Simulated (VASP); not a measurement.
Input of a VASP 6.6.1 run:

Contents of INCAR:

```
ALGO     = Normal         # electronic algorithm
EDIFF    = 1E-6           # SCF threshold, eV
ENCUT    = 500            # plane-wave cutoff, eV
GGA      = CA             # functional
GGA_COMPAT= F            
ISIF     = 2              # what is computed and relaxed
ISMEAR   = 0              # smearing method
ISYM     = 0            
LASPH    = T              # aspherical terms in the spheres
LCHARG   = F              # write CHGCAR
LREAL    = F              # projectors in reciprocal space
LWAVE    = F              # write WAVECAR
NBANDS   = 30             # bands
NELM     = 120            # most SCF steps
PREC     = Accurate       # precision mode
SIGMA    = 0.1            # smearing width, eV
```

File KPOINTS:

```
k-points
0
Gamma
  7 7 15
```

The input POSCAR:

```
Au
1.0
    5.2858850917      0.0000000000      0.1224813537
    0.0000000000      5.4182798822      0.0000000000
   -1.7081058700      0.0000000000      2.2709032172
Au
4
Direct
    0.0000000000      0.5000000000      0.0000000000
    0.5000000000      0.7500000000      0.0000000000
    0.0000000000      0.0000000000      0.0000000000
    0.5000000000      0.2500000000      0.0000000000
```

Potentials or basis: VASP PAW LDA potentials, release 64 (Au).

The run is started by

```console
$ cat potpaw_LDA.64/Au/POTCAR > POTCAR
$ mpirun -np 1 vasp_std > vasp.out
```

Predict the pressure.

2.3 GPa.

Estimate the band gap on the k mesh.

zero (bands 22 and 23 overlap by 4.12 eV).

Stress tensor (GPa, compression positive):
```
-2.24  0.00 -0.02
 0.00  8.46  0.00
-0.02  0.00  0.56
```

Caveat: the stress differs along the axes, from -2 to 8 GPa; spin-orbit coupling is left out, which moves the levels of the heavy elements.

Time and hardware: the LDA single point behind this (4 atoms in its input) took 13 min of wall time on one MPI rank of AMD EPYC 9755. The host was shared with other jobs.
